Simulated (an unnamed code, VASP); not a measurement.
# One calculation of TiN, two programs

```xyz
2
Lattice="0.0000 2.1166 2.1166 2.1166 0.0000 2.1166 2.1166 2.1166 0.0000" Properties=species:S:1:pos:R:3 pbc="T T T"
Ti    0.0000    0.0000    0.0000
N     2.1166    2.1166    2.1166
```

Alike in both runs: functional r2SCAN; k mesh 17 × 17 × 17; occupations fermi-dirac, width 0.1 eV; no spin polarisation.

The unnamed code relaxed the structure, and its values are those at the end. VASP's run is a single point on that final structure, the one shown.

```csv
,VASP,unnamed code
version,VASP 6.6.1,unnamed code
potentials or method,"VASP PAW PBE potentials, release 64 (Ti_sv, N_h)","PAW with the unnamed code's default frozen-core files, scalar-relativistic"
plane-wave cutoff (eV),1460,500
valence electrons in the cell,17,17
```

|  | VASP | unnamed code | unnamed code less VASP |
| --- | --- | --- | --- |
| pressure (GPa) | 1.4 | 0.0 | -1.43 |

VASP's potentials were made for PBE, not for r2SCAN.

Run times:

- unnamed code: 13 s of wall time on 1 thread of an Intel Xeon 6975P-C (Granite Rapids), started by `dft run input.yaml --threads 1 --pin off --max-ram 2048MiB --backend cpu --events-out ev --progress --plain --runs-dir out`.

Each time is that of a single run on a shared host, so it is rough. The unnamed code's time covers its whole relaxation, of 5 steps. The unnamed code was a development build.
